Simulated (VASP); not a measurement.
# NiCl (Pm-3m) in VASP: a series of runs, part 2 of 2

VASP 6.6.1. Earlier steps stand in the parts before.

## 5. Relaxation of cell and atoms, r2SCAN+U

This run uses another cell than the first one, of 18.14 Å³/atom.

Contents of POSCAR:

```
NiCl
1.0
    3.3105420000      0.0000000000      0.0000000000
    0.0000000000      3.3105420000      0.0000000000
    0.0000000000      0.0000000000      3.3105420000
Ni Cl
1 1
Direct
    0.5000000000      0.5000000000      0.5000000000
    0.0000000000      0.0000000000      0.0000000000
```

Contents of INCAR.step1:

```
ALGO = Normal ; EDIFF = 1E-5
EDIFFG = -0.005 ; ENCUT = 660
GGA = PE ; GGA_COMPAT = F
IBRION = 2 ; ISIF = 3
ISMEAR = -1 ; LASPH = T
LCHARG = F ; LDAU = T
LDAUJ = 0 0 ; LDAUL = 2 -1
LDAUTYPE = 2 ; LDAUU = 2 0
LMAXMIX = 4 ; LREAL = F
LWAVE = T ; NELM = 200
NELMIN = 4 ; NSW = 100
PREC = Accurate ; SIGMA = 0.1
```

Contents of INCAR.step2:

```
ALGO = Normal ; EDIFF = 1E-7
EDIFFG = -0.01 ; ENCUT = 660
GGA_COMPAT = F ; IBRION = 2
ISIF = 3 ; ISMEAR = -1
ISTART = 1 ; LASPH = T
LCHARG = F ; LDAU = T
LDAUJ = 0 0 ; LDAUL = 2 -1
LDAUPRINT = 1 ; LDAUTYPE = 2
LDAUU = 2 0 ; LMAXMIX = 4
LMIXTAU = T ; LREAL = F
LWAVE = F ; METAGGA = R2SCAN
NELM = 200 ; NELMIN = 4
NSW = 60 ; PREC = Accurate
SIGMA = 0.1
```

Contents of KPOINTS:

```
k-points
0
Gamma
  5 5 5
```

Command:

```bash
cat potpaw_PBE.64/Ni/POTCAR potpaw_PBE.64/Cl/POTCAR > POTCAR
cp INCAR.step1 INCAR
mpirun -np 1 vasp_std > vasp.out
cp INCAR.step2 INCAR
mpirun -np 1 vasp_std > vasp.out
```

Run time: 4.3 min. Hardware: 1 thread of Intel Xeon 8259CL, shared host; peak memory 0.17 GiB.

It converged, with:

```yaml
Free_energy: -16.2046 eV
Relaxed_volume: 14.20 Å³/atom
Relaxed_cell: a = 3.051 Å, b = 3.051 Å, c = 3.051 Å, α = 90.00°, β = 90.00°, γ = 90.00°
Space_group_after_relaxing_to_0.1_Å: Pm-3m (No. 221)
Energy_gained_by_relaxing: 164.7 meV/atom
Ionic_steps: 4
Pressure_after_relaxing: 0.1 GPa
Band_gap_on_the_k_mesh: zero (an odd number of electrons rules out a gap without spin polarisation)
```

The path:
| step | energy change (eV) | largest force (eV/Å) | pressure (GPa) | volume (Å³) |
| --- | --- | --- | --- | --- |
| 1 | 0.0000 | 0.0000 | -10.50 | 36.28 |
| 2 | -0.3003 | 0.0000 | -4.48 | 30.39 |
| 3 | -0.3292 | 0.0000 | -0.46 | 28.59 |
| 4 | -0.3294 | 0.0000 | 0.07 | 28.40 |

Final structure:
```cif
data_structure
_symmetry_space_group_name_H-M 'P 1'
_symmetry_Int_Tables_number 1
_cell_length_a 3.0511
_cell_length_b 3.0511
_cell_length_c 3.0511
_cell_angle_alpha 90.000
_cell_angle_beta 90.000
_cell_angle_gamma 90.000
_cell_volume 28.40
loop_
_atom_site_label
_atom_site_type_symbol
_atom_site_fract_x
_atom_site_fract_y
_atom_site_fract_z
_atom_site_occupancy
Ni1 Ni 0.50000 0.50000 0.50000 1
Cl1 Cl 0.00000 0.00000 0.00000 1
```

Levels at points of the mesh, in eV from the Fermi level:
```csv
k point,band 5,band 6,band 7,band 8,band 9,band 10,band 11,band 12
"(0.00, 0.00, 0.00)",-2.24,-2.24,-0.74,-0.74,-0.74,1.06,8.02,8.02
```

Eigenvalues of the final occupation matrices:
| site | spin | trace | eigenvalues |
| --- | --- | --- | --- |
| site 1 d | 1 | 4.32 | 0.83 0.83 0.83 0.92 0.92 |
| site 1 d | 2 | 4.32 | 0.83 0.83 0.83 0.92 0.92 |

Caveat: the k points lie up to 0.41 Å⁻¹ apart in the final cell, too coarse for converged energies and pressures of a metal; the volume moved by over 15 % at a fixed basis, so the end points are rough; the PAW data sets were made with another functional, which shifts forces and pressure a little; an odd number of electrons without spin polarisation forces a metal; a magnetic or distorted state may lie lower; the run has no spin polarisation; U without spin polarisation on a metal has little footing. Spin polarisation is off, so any magnetic state and its effect on volume and gap are missing.

## 6. Relaxation of cell and atoms, r2SCAN

This run uses another cell than the first one, of 18.14 Å³/atom.

POSCAR is that of step 5.

Contents of INCAR.step1:

```
SYSTEM = NiCl
  ALGO = Normal
  EDIFF = 1E-5
  EDIFFG = -0.005
  ENCUT = 660
  GGA = PE
  GGA_COMPAT = .FALSE.
  IBRION = 2
  ISIF = 3
  ISMEAR = -1
  LASPH = .TRUE.
  LCHARG = .FALSE.
  LREAL = .FALSE.
  LWAVE = .TRUE.
  NELM = 120
  NELMIN = 4
  NSW = 100
  PREC = Accurate
  SIGMA = 0.1
```

Contents of INCAR.step2:

```
SYSTEM = NiCl
  ALGO = Normal
  EDIFF = 1E-7
  EDIFFG = -0.01
  ENCUT = 660
  GGA_COMPAT = .FALSE.
  IBRION = 2
  ISIF = 3
  ISMEAR = -1
  ISTART = 1
  LASPH = .TRUE.
  LCHARG = .FALSE.
  LMIXTAU = .TRUE.
  LREAL = .FALSE.
  LWAVE = .FALSE.
  METAGGA = R2SCAN
  NELM = 120
  NELMIN = 4
  NSW = 60
  PREC = Accurate
  SIGMA = 0.1
```

Contents of KPOINTS:

```
k-points
0
G
  8 8 8
  0 0 0
```

Potentials or basis: VASP PAW PBE potentials, release 64 (Ni, Cl).

Command:

```bash
cat potpaw_PBE.64/Ni/POTCAR potpaw_PBE.64/Cl/POTCAR > POTCAR
cp INCAR.step1 INCAR
mpirun -np 1 vasp_std > vasp.out
cp INCAR.step2 INCAR
mpirun -np 1 vasp_std > vasp.out
```

OUTCAR:

```text
SYSTEM = NiCl
   EDIFF = 1E-7
   EDIFFG = -0.01
   ENCUT = 660
   IBRION = 2
   ISIF = 3
   ISMEAR = -1
   ISTART = 1
   LASPH = .TRUE.
   LREAL = .FALSE.
   METAGGA = R2SCAN
   NELM = 120
   NELMIN = 4
   NSW = 60
   PREC = Accurate

 ion  position               nearest neighbor table
   1  0.500  0.500  0.500-   2 2.87   2 2.87   2 2.87   2 2.87   2 2.87   2 2.87   2 2.87   2 2.87

   2  0.000  0.000  0.000-   1 2.87   1 2.87   1 2.87   1 2.87   1 2.87   1 2.87   1 2.87   1 2.87

  LATTYP: Found a simple cubic cell.
 ALAT       =     3.3105420000

  Lattice vectors:

 A1 = (   3.3105420000,   0.0000000000,   0.0000000000)
 A2 = (   0.0000000000,   3.3105420000,   0.0000000000)
 A3 = (   0.0000000000,   0.0000000000,   3.3105420000)

Analysis of symmetry for initial positions (statically):
=====================================================================
 Subroutine PRICEL returns:
 Original cell was already a primitive cell.

 Routine SETGRP: Setting up the symmetry group for a
 simple cubic supercell.

 Subroutine GETGRP returns: Found 48 space group operations
 (whereof 48 operations were pure point group operations)
 out of a pool of 48 trial point group operations.

The static configuration has the point symmetry O_h .
[... 170 lines left out ...]
  Total       -2.3472390     -2.3472390     -2.3472390      0.0000000      0.0000000     -0.0000000
  in kB     -103.6503053   -103.6503053   -103.6503053      0.0000000      0.0000000     -0.0000000
  external PRESSURE =    -103.6503053 kB  Pullay stress =       0.0000000 kB
[... 95 lines left out ...]
--------------------------------------- Ionic step        4  -------------------------------------------

 number of electron      16.9999996 magnetization

 Free energy of the ion-electron system (eV)
  ---------------------------------------------------
  ext. energy  EPLUGINS =         0.00000000
  ---------------------------------------------------
  free energy    TOTEN  =       -17.39830819 eV

  energy without entropy =      -17.28353758  energy(sigma->0) =      -17.34092289

 E-fermi :   7.6985     XC(G=0): -12.1060

 val. band max:        7.6251637042   @ k =   0.5000   0.5000   0.3750
 cond. band min:       7.7075922327   @ k =   0.3750   0.2500   0.1250
 fundamental gap:      0.0824285286
 Fermi energy:         7.6984817600

 k-point     1 :       0.0000    0.0000    0.0000
  band No.  band energies     occupation
      1     -11.1619      2.00000
      2       3.8897      2.00000
      3       3.8897      2.00000
      4       3.8897      2.00000
      5       5.7069      2.00000
      6       5.7069      2.00000
      7       7.0315      1.99747
      8       7.0315      1.99747
      9       7.0315      1.99747
     10       8.4229      0.00143
     11      15.6331      0.00000
     12      15.6331      0.00000
[... 331 lines left out ...]
 k-point    24 :       0.5000    0.3750    0.1250
  band No.  band energies     occupation
      1      -9.4379      2.00000
      2       0.2769      2.00000
      3       0.9807      2.00000
      4       3.9302      2.00000
      5       5.9863      2.00000
      6       6.7131      1.99989
      7       6.7340      1.99987
      8       7.2984      1.96405
      9       7.4836      1.79104
     10      10.0039      0.00000
     11      15.6207      0.00000
     12      15.6490      0.00000

 [... further k-points ...]
[... 5 lines left out ...]
  --------------------------------------------------------------------------------------
  -------------------------------------------------------------------------------------
  Total        0.0114563      0.0114563      0.0114563      0.0000000     -0.0000000      0.0000000
  in kB        0.6410294      0.6410294      0.6410294      0.0000000     -0.0000000      0.0000000
  external PRESSURE =       0.6410294 kB  Pullay stress =       0.0000000 kB
[... 17 lines left out ...]
  FREE ENERGIE OF THE ION-ELECTRON SYSTEM (eV)
  ---------------------------------------------------
  free  energy   TOTEN  =       -17.3983081934 eV

  energy  without entropy=      -17.2835375797  energy(sigma->0) =      -17.34092289

 reached required accuracy - stopping structural energy minimisation
```

OSZICAR.step1:

```text
N       E                     dE             d eps       ncg     rms          rms(c)
DAV:   1     0.944759055181E+02    0.94476E+02   -0.87183E+03   840   0.174E+03
DAV:   2     0.243412423203E+01   -0.92042E+02   -0.85895E+02   872   0.285E+02
DAV:   3    -0.637686149731E+01   -0.88110E+01   -0.81462E+01  1000   0.883E+01
[... 73 lines left out ...]
       N       E                     dE             d eps       ncg     rms          rms(c)
DAV:   1    -0.654925222349E+01   -0.83646E-04   -0.11133E-03   844   0.546E-01    0.790E-02
DAV:   2    -0.654922237342E+01    0.29850E-04   -0.68580E-04   840   0.568E-01    0.567E-02
DAV:   3    -0.654917117982E+01    0.51194E-04   -0.18373E-04   880   0.330E-01    0.147E-02
DAV:   4    -0.654916898479E+01    0.21950E-05   -0.13280E-05   508   0.409E-02
   9 F= -.65491690E+01 E0= -.64861682E+01  d E =-.513254E-03
```

It took 12 min on 1 thread of Intel Xeon 8259CL, shared host; peak memory 0.19 GiB.

Results:

- Free energy: -17.3983 eV
- Relaxed volume: 14.32 Å³/atom
- Relaxed cell: a = 3.059 Å, b = 3.059 Å, c = 3.059 Å, α = 90.00°, β = 90.00°, γ = 90.00°
- Space group after relaxing (to 0.1 Å): Pm-3m (No. 221)
- Energy gained by relaxing: 156.3 meV/atom
- Ionic steps: 4
- Pressure after relaxing: 0.1 GPa
- Band gap on the k mesh: zero (an odd number of electrons rules out a gap without spin polarisation)

Step by step:
```tsv
step	energy change (eV)	largest force (eV/Å)	pressure (GPa)	volume (Å³)
1	0.0000	0.0000	-10.37	36.28
2	-0.2880	0.0000	-4.13	30.46
3	-0.3124	0.0000	-0.44	28.82
4	-0.3126	0.0000	0.06	28.63
```

Final structure:
```
CELL_PARAMETERS angstrom
3.05933 0.00000 0.00000
0.00000 3.05933 0.00000
0.00000 0.00000 3.05933
ATOMIC_POSITIONS crystal
Ni 0.50000 0.50000 0.50000
Cl 0.00000 0.00000 0.00000
```

Levels at points of the mesh, in eV from the Fermi level:
```tsv
k point	band 6	band 7	band 8	band 9	band 10	band 11	band 12
(0.00, 0.00, 0.00)	-1.99	-0.67	-0.67	-0.67	0.72	7.93	7.93
(0.50, 0.00, 0.00)	-0.58	-0.47	0.25	0.25	4.82	6.59	8.22
(0.50, 0.50, 0.00)	-1.07	-1.07	-0.91	-0.37	1.80	9.99	9.99
(0.50, 0.50, 0.50)	-0.35	0.35	0.35	0.35	2.85	2.85	2.85
```

Caveat: the volume moved by over 15 % at a fixed basis, so the end points are rough; the PAW data sets were made with another functional, which shifts forces and pressure a little; an odd number of electrons without spin polarisation forces a metal; a magnetic or distorted state may lie lower; the run has no spin polarisation; semilocal functionals often make such compounds metallic where correlation or magnetic order opens a gap, which also shifts bond lengths.

## 7. Summary

```tsv
task	level	U	cell	k mesh	gap on the mesh (eV)	pressure (GPa)	relaxed volume (Å³/atom)
single point	r2SCAN	-	a = 3.059 Å, 2 atoms	8 × 8 × 8	none	0.0	-
relaxation of cell and atoms	r2SCAN	-	relaxed from a = 3.311 Å, 2 atoms	5 × 5 × 5	none	0.1	14.32
relaxation of cell and atoms	r2SCAN+U	Ni d U = 2.0 eV	relaxed from a = 3.311 Å, 2 atoms	5 × 5 × 5	none	0.1	14.20
relaxation of cell and atoms	r2SCAN	-	relaxed from a = 3.311 Å, 2 atoms	8 × 8 × 8	none	0.1	14.32
```

Alike in all rows: potentials or basis VASP PAW PBE potentials, release 64 (Ni, Cl); no spin polarisation; cutoff (eV) 660; smearing fermi-dirac 0.1 eV.

Caveats: some runs use coarse meshes; the PAW data sets were made with another functional, which shifts forces and pressure a little; an odd number of electrons without spin polarisation forces a metal; a magnetic or distorted state may lie lower; the run has no spin polarisation; semilocal functionals often make such compounds metallic where correlation or magnetic order opens a gap, which also shifts bond lengths (at least some runs); the volume moved by over 15 % at a fixed basis, so the end points are rough (at least some runs); U without spin polarisation on a metal has little footing (at least some runs).

Absolute energies hang on the potentials; compare differences alone.

The gap in the log of VASP goes by the Fermi energy; the results here count the filled bands.